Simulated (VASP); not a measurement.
Write the native input for VASP 6.6.1 that does the following.

```yaml
Task: single point
Functional: PBE
Dispersion: D3(BJ)
Potentials_or_basis: VASP PAW PBE potentials, release 64 (Al, As)
Cutoff: 400 eV
k_mesh: 9 × 9 × 1
Occupations: gaussian, width 0.05 eV
Spin: no spin polarisation
Dipole_correction: yes
Further_INCAR_settings: ALGO = Normal; EDIFF = 1e-06; NBANDS = 16; NELMDL = -8
```

The structure of AlAs lies in POSCAR:

```
AlAs
1.0
    4.0381638196      0.0000000000      0.0000000000
   -2.0190819098      3.4971524524      0.0000000000
    0.0000000000      0.0000000000     18.4172774201
Al As
2 2
Direct
    0.3333333333      0.6666666667      0.2692384220
    1.0000000000      0.0000000000      0.5368479387
    0.6666666667      0.3333333333      0.2443357885
    0.6666666667      0.3333333333      0.5119453052
```

This cell differs from its parent crystal: layers slid over each other.

One way to write it, as run:

INCAR

```
SYSTEM = AlAs
ALGO = Normal
DIPOL = 0.5 0.5 0.391
EDIFF = 1E-6
ENCUT = 400
GGA = PE
GGA_COMPAT = .False.
IDIPOL = 3
ISIF = 2
ISMEAR = 0
IVDW = 12
LASPH = .True.
LCHARG = .True.
LDIPOL = .True.
LELF = .True.
LREAL = .False.
LVACPOTAV = .True.
LVHAR = .True.
LWAVE = .False.
NBANDS = 16
NELM = 120
NELMDL = -8
PREC = Accurate
SIGMA = 0.05
```

KPOINTS

```
k-points
0
Gamma
  9 9 1
  0 0 0
```

Potentials or basis: VASP PAW PBE potentials, release 64 (Al, As).

Command:

```sh
$ cat potpaw_PBE.64/Al/POTCAR potpaw_PBE.64/As/POTCAR > POTCAR
$ mpirun -np 1 vasp_std > vasp.out
```

Results of the run:

The largest force is 0.062 eV/Å. The band gap on the k mesh is 0.98 eV (least direct gap 1.33 eV) and the dispersion energy per atom is -0.160 eV.

Caveat: the cell differs from its parent crystal (layers slid over each other).

Wall time 2.6 min on 1 thread of Intel(R) Xeon(R) Processor (Emerald Rapids), on a shared host, peak memory 0.3 GiB.
